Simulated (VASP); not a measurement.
# BP in VASP: settings compared

The runs below take BP through single point, with r2SCAN, PBE.

Everything below comes from runs of VASP 6.6.1. Logs are shortened: lines on timing, memory, paths and dates and some standing lists are left out, and cuts for length are marked.

## (1) The cell of the first run

The structure is tetragonal, space group I-4m2 (No. 119). Conventional cell: a = 3.208 Å, b = 3.208 Å, c = 4.446 Å, α = 90.00°, β = 90.00°, γ = 90.00°. Within 2.6 Å of B (site symmetry -4m2) lie 4 P at 1.95 Å. Within 2.6 Å of P (site symmetry -4m2) lie 4 B at 1.95 Å.

## (2) Single point, r2SCAN (uniaxial z strain -2.0%)

The input, POSCAR:

```
BP
1.0
    0.0000000000      2.2683156780      2.2229493645
    2.2683156780      0.0000000000      2.2229493645
    2.2683156780      2.2683156780      0.0000000000
B P
1 1
Direct
    0.0000000000      0.0000000000      0.0000000000
    0.2500000000      0.2500000000      0.2500000000
```

The input, INCAR.step1:

```
  PREC = Accurate
  ENCUT = 520
  ISMEAR = 0
  SIGMA = 0.01
  LREAL = False
  LASPH = True
  NELM = 100
  NBANDS = 11
  GGA = PE
  ALGO = Normal
  EDIFF = 1E-4
  LWAVE = True
  LCHARG = False
```

The input, INCAR.step2:

```
  PREC = Accurate
  ENCUT = 520
  EDIFF = 1E-6
  ISMEAR = 0
  SIGMA = 0.01
  LREAL = False
  LASPH = True
  NELM = 100
  ALGO = Normal
  ISIF = 2
  LWAVE = False
  LCHARG = True
  METAGGA = R2SCAN
  LMIXTAU = True
  LELF = True
  LVHAR = True
  NBANDS = 11
  ISTART = 1
```

The input, KPOINTS:

```
Automatic mesh
0
Gamma
  10 10 10
```

Potentials or basis: VASP PAW PBE potentials, release 64 (B, P).

Started as:

```bash
cat potpaw_PBE.64/B/POTCAR potpaw_PBE.64/P/POTCAR > POTCAR
cp INCAR.step1 INCAR
mpirun -np 1 vasp_std > vasp.out
cp INCAR.step2 INCAR
mpirun -np 1 vasp_std > vasp.out
```

OUTCAR:

```text
PREC = Accurate
   ENCUT = 520
   EDIFF = 1E-6
   ISMEAR = 0
   LREAL = False
   LASPH = True
   NELM = 100
   ISIF = 2
   METAGGA = R2SCAN
   ISTART = 1

 ion  position               nearest neighbor table
   1  0.000  0.000  0.000-   2 1.95   2 1.95   2 1.95   2 1.95
   2  0.250  0.250  0.250-   1 1.95   1 1.95   1 1.95   1 1.95

  LATTYP: Found a body centered tetragonal cell.
 ALAT       =     3.2078827956
 C/A-ratio  =     1.3859292912

  Lattice vectors:

 A1 = (   0.0000000000,  -2.2683156780,  -2.2229493645)
 A2 = (   0.0000000000,   2.2683156780,  -2.2229493645)
 A3 = (   2.2683156780,   0.0000000000,   2.2229493645)

Analysis of symmetry for initial positions (statically):
=====================================================================
 Subroutine PRICEL returns:
 Original cell was already a primitive cell.

 Routine SETGRP: Setting up the symmetry group for a
 body centered tetragonal supercell.

 Subroutine GETGRP returns: Found  8 space group operations
 (whereof  8 operations were pure point group operations)
 out of a pool of 16 trial point group operations.

The static configuration has the point symmetry D_2d.

Analysis of symmetry for dynamics (positions and initial velocities):
=====================================================================
 Subroutine PRICEL returns:
 Original cell was already a primitive cell.

 Routine SETGRP: Setting up the symmetry group for a
 body centered tetragonal supercell.

 Subroutine GETGRP returns: Found  8 space group operations
 (whereof  8 operations were pure point group operations)
 out of a pool of 16 trial point group operations.

The dynamic configuration has the point symmetry D_2d.

 Subroutine INISYM returns: Found  8 space group operations
 (whereof  8 operations are pure point group operations),
 and found     1 'primitive' translations

----------------------------------------------------------------------------------------

                                     Primitive cell

  volume of cell :      22.8753

  direct lattice vectors                    reciprocal lattice vectors
     0.000000000  2.268315678  2.222949364    -0.220427873  0.220427873  0.224926401
     2.268315678  0.000000000  2.222949364     0.220427873 -0.220427873  0.224926401
     2.268315678  2.268315678  0.000000000     0.220427873  0.220427873 -0.224926401

  length of vectors
     3.175965978  3.175965978  3.207882796     0.384407050  0.384407050  0.384407050

  position of ions in fractional coordinates (direct lattice)
     0.000000000  0.000000000  0.000000000
     0.250000000  0.250000000  0.250000000

  ion indices of the primitive-cell ions
   primitive index   ion index
                 1           1
                 2           2

----------------------------------------------------------------------------------------

 KPOINTS: Automatic mesh

Automatic generation of k-mesh.
 Grid dimensions read from file:
 generate k-points for:   10   10   10

 Generating k-lattice:

  Cartesian coordinates                     Fractional coordinates (reciprocal lattice)
    -0.022042787  0.022042787  0.022492640     0.100000000  0.000000000  0.000000000
     0.022042787 -0.022042787  0.022492640     0.000000000  0.100000000  0.000000000
     0.022042787  0.022042787 -0.022492640     0.000000000  0.000000000  0.100000000

  Length of vectors
     0.038440705  0.038440705  0.038440705

  Shift w.r.t. Gamma in fractional coordinates (k-lattice)
     0.000000000  0.000000000  0.000000000

 Subroutine IBZKPT returns following result:
 ===========================================

 Found    102 irreducible k-points:

 Following reciprocal coordinates:
            Coordinates               Weight
  0.000000  0.000000  0.000000      1.000000
  0.100000 -0.000000  0.000000      8.000000
  0.200000 -0.000000  0.000000      8.000000
  0.300000  0.000000  0.000000      8.000000
  0.400000 -0.000000  0.000000      8.000000
  0.500000 -0.000000  0.000000      4.000000
[... 16 lines left out ...]
  0.300000  0.300000  0.000000      2.000000
  0.400000  0.300000  0.000000      8.000000
 [... further k-points ...]
   k-points           NKPTS =    102   k-points in BZ     NKDIM =    102   number of bands    NBANDS=     11
   number of dos      NEDOS =    301   number of ions     NIONS =      2
   total plane-waves  NPLWV =  13824
   dimension x,y,z NGX =    24 NGY =   24 NGZ =   24
   dimension x,y,z NGXF=    48 NGYF=   48 NGZF=   48
   ions per type =               1   1
   NGX,Y,Z   is equivalent  to a cutoff of  12.56, 12.56, 12.44 a.u.
   NGXF,Y,Z  is equivalent  to a cutoff of  25.13, 25.13, 24.88 a.u.
 SYSTEM =  unknown system
   PREC   = accura    normal or accurate (medium, high low for compatibility)
   ISTART =      1    job   : 0-new  1-cont  2-samecut
   ICHARG =      0    charge: 1-file 2-atom 10-const
   ISPIN  =      1    spin polarized calculation?
   LNONCOLLINEAR =      F non collinear calculations
   LSORBIT =      F    spin-orbit coupling
   LASPH  =      T    aspherical Exc in radial PAW
   ENCUT  =  520.0 eV  38.22 Ry    6.18 a.u.   5.91  5.91  5.96*2*pi/ulx,y,z
   NELM   =    100;   NELMIN=  2; NELMDL=  0     # of ELM steps
   EDIFF  = 0.1E-05   stopping-criterion for ELM
   LREAL  =      F    real-space projection
   EDIFFG = 0.1E-04   stopping-criterion for IOM
   NSW    =      0    number of steps for IOM
   IBRION =     -1    ionic relax: 0-MD 1-quasi-New 2-CG
   NFREE  =      0    steps in history (QN), initial steepest desc. (CG)
   ISIF   =      2    stress and relaxation
   ISYM   =      2    0-nonsym 1-usesym 2-fastsym
   POTIM  = 0.5000    time-step for ionic-motion
   TEBEG  =    0.0;   TEEND  =   0.0 temperature during run
   PSTRESS=    0.0 pullay stress
   NELECT =       8.0000    total number of electrons
   NUPDOWN=      -1.0000    fix difference up-down
   EMIN   =  10.00;   EMAX   =-10.00  energy-range for DOS
   EFERMI =   0.00;   METHOD = LEGACY
   ISMEAR =     0;   SIGMA  =   0.01  broadening in eV -4-tet -1-fermi 0-gaus
   EFERMI_NEDOS =   21; number of points for ismear=-14 and -15
   IALGO  =     38    algorithm
   IMIX   =      4    mixing-type and parameters
     AMIX     =   0.40;   BMIX     =  1.00
     AMIX_MAG =   1.60;   BMIX_MAG =  1.00
  volume/ion in A,a.u.               =      11.44        77.19
  Fermi-wavevector in a.u.,A,eV,Ry     =   1.153407  2.179623 18.100484  1.330348
  Thomas-Fermi vector in A             =   2.290051
   LORBIT       =      0    0 simple, 1 ext, 2 COOP (PROOUT), +10 PAW based schemes
   METAGGA = R2SCAN    functional components
   LHFCALC =     F    Hartree Fock is set to
   AEXX    =    0.0000 exact exchange contribution
   IVDW    =     0    specifies the selected vdW correction
   LEPSILON=     F    determine dielectric tensor
   LRPA    =     F    only Hartree local field effects (RPA)
 non-spin polarized calculation
 Gauss-broadening in eV      SIGMA  =   0.01
  energy-cutoff  :      520.00
  volume of cell :       22.88
 maximum number of plane-waves:       628
   NGX = 11   NGY = 11   NGZ = 11

 number of electron       8.0000001 magnetization

 Free energy of the ion-electron system (eV)
  ---------------------------------------------------
  ext. energy  EPLUGINS =         0.00000000
  ---------------------------------------------------
  free energy    TOTEN  =       -17.30184013 eV

  energy without entropy =      -17.30184013  energy(sigma->0) =      -17.30184013

 E-fermi :   7.8710     XC(G=0): -11.5972

 val. band max:        7.7819351640   @ k =   0.0000   0.0000   0.0000
 cond. band min:       8.8775721327   @ k =   0.4000   0.4000   0.0000
 fundamental gap:      1.0956369687
 Fermi energy:         7.8710332572

 k-point     1 :       0.0000    0.0000    0.0000
  band No.  band energies     occupation
      1      -8.8129      2.00000
      2       7.5739      2.00000
      3       7.5739      2.00000
      4       7.7819      2.00000
      5      11.2351      0.00000
      6      11.3602      0.00000
      7      11.3602      0.00000
      8      15.9879      0.00000
      9      20.0682      0.00000
     10      20.2100      0.00000
     11      20.6201      0.00000

 k-point     2 :       0.1000   -0.0000    0.0000
  band No.  band energies     occupation
      1      -8.6202      2.00000
      2       6.2525      2.00000
      3       7.2488      2.00000
      4       7.4079      2.00000
      5      11.6708      0.00000
      6      11.7959      0.00000
      7      11.8820      0.00000
      8      16.5075      0.00000
      9      19.4312      0.00000
     10      19.8787      0.00000
     11      20.8159      0.00000

 k-point     3 :       0.2000   -0.0000    0.0000
  band No.  band energies     occupation
      1      -8.0493      2.00000
      2       3.7610      2.00000
      3       6.6282      2.00000
      4       6.8208      2.00000
      5      12.0689      0.00000
      6      12.5344      0.00000
      7      12.5770      0.00000
      8      17.6939      0.00000
      9      18.9295      0.00000
     10      19.1777      0.00000
     11      21.6924      0.00000

 k-point     4 :       0.3000    0.0000    0.0000
  band No.  band energies     occupation
      1      -7.1310      2.00000
      2       1.2426      2.00000
      3       6.0811      2.00000
      4       6.3145      2.00000
      5      12.0138      0.00000
      6      12.8059      0.00000
      7      12.9747      0.00000
      8      18.5859      0.00000
      9      19.7108      0.00000
     10      19.7232      0.00000
     11      21.9725      0.00000
[... 239 lines left out ...]
 k-point    22 :      -0.2000    0.2000    0.0000
  band No.  band energies     occupation
      1      -6.8419      2.00000
      2       2.1139      2.00000
      3       3.2896      2.00000
      4       6.1618      2.00000
      5      12.3652      0.00000
      6      13.4053      0.00000
      7      14.7262      0.00000
      8      16.8200      0.00000
      9      17.5696      0.00000
     10      22.2255      0.00000
     11      24.6657      0.00000

 k-point    23 :       0.3000    0.3000    0.0000
  band No.  band energies     occupation
      1      -6.4887      2.00000
      2       2.6731      2.00000
      3       4.0529      2.00000
      4       4.0529      2.00000
      5       9.1925      0.00000
      6      11.8381      0.00000
      7      17.2814      0.00000
      8      17.2814      0.00000
      9      22.1218      0.00000
     10      22.5907      0.00000
     11      25.7546      0.00000

 k-point    24 :       0.4000    0.3000    0.0000
  band No.  band energies     occupation
      1      -5.5836      2.00000
      2       1.1780      2.00000
      3       3.2549      2.00000
      4       3.7258      2.00000
      5       9.4890      0.00000
      6      11.4595      0.00000
      7      17.8985      0.00000
      8      17.9842      0.00000
      9      23.1150      0.00000
     10      23.7092      0.00000
     11      26.2543      0.00000

 [... further k-points ...]

------------------------ aborting loop because EDIFF is reached ----------------------------------------

  FORCE on cell =-STRESS in cart. coord.  units (eV):
  Direction    XX          YY          ZZ          XY          YZ          ZX
  --------------------------------------------------------------------------------------
  -------------------------------------------------------------------------------------
  Total        0.1539730      0.1539730      0.9798290      0.0000000      0.0000000     -0.0000000
  in kB       10.7842134     10.7842134     68.6268924      0.0000000      0.0000000     -0.0000000
  external PRESSURE =      30.0651064 kB  Pullay stress =       0.0000000 kB

 VOLUME and BASIS-vectors are now :
 -----------------------------------------------------------------------------
  energy-cutoff  :      520.00
  volume of cell :       22.88
      direct lattice vectors                 reciprocal lattice vectors
     0.000000000  2.268315678  2.222949364    -0.220427873  0.220427873  0.224926401
     2.268315678  0.000000000  2.222949364     0.220427873 -0.220427873  0.224926401
     2.268315678  2.268315678  0.000000000     0.220427873  0.220427873 -0.224926401

 POSITION                                       TOTAL-FORCE (eV/Angst)
 -----------------------------------------------------------------------------------
      0.00000      0.00000      0.00000        -0.000000     -0.000000     -0.000000
      1.13416      1.13416      1.11147         0.000000      0.000000      0.000000
 -----------------------------------------------------------------------------------
    total drift:                                0.000000      0.000000      0.000000

  FREE ENERGIE OF THE ION-ELECTRON SYSTEM (eV)
  ---------------------------------------------------
  free  energy   TOTEN  =       -17.3018401334 eV

  energy  without entropy=      -17.3018401334  energy(sigma->0) =      -17.30184013
```

It took 38 s on 1 thread of Intel Xeon Platinum 8488C (Sapphire Rapids), shared host; peak memory 0.15 GiB.

What came out:

```
Free energy            : -17.3018 eV
Pressure               : 3.0 GPa
Band gap on the k mesh : 1.10 eV (least direct gap 3.45 eV)
```

Stress tensor (GPa, compression positive):
```
1.08 0.00 0.00
0.00 1.08 0.00
0.00 0.00 6.86
```

Levels at points of the mesh, in eV from the valence-band top:
```csv
k point,band 1,band 2,band 3,band 4,band 5,band 6,band 7,band 8,band 9
"(0.00, 0.00, 0.00)",-16.59,-0.21,-0.21,0.00,3.45,3.58,3.58,8.21,12.29
"(0.50, 0.00, 0.00)",-13.02,-9.80,-2.17,-1.89,4.07,4.80,5.08,10.87,15.28
"(0.50, 0.50, 0.00)",-11.18,-9.25,-4.71,-4.71,1.20,1.55,13.12,13.12,16.68
"(0.50, 0.00, 0.50)",-11.39,-9.44,-4.51,-4.47,1.44,1.86,12.89,13.36,16.37
```

Caveat: the cell differs from its parent crystal (uniaxial z strain -2.0%); the stress differs along the axes, from 1 to 7 GPa; the PAW data sets were made with another functional, which shifts forces and pressure a little. A k mesh can miss the band edges.

[end of part 1 of 2]
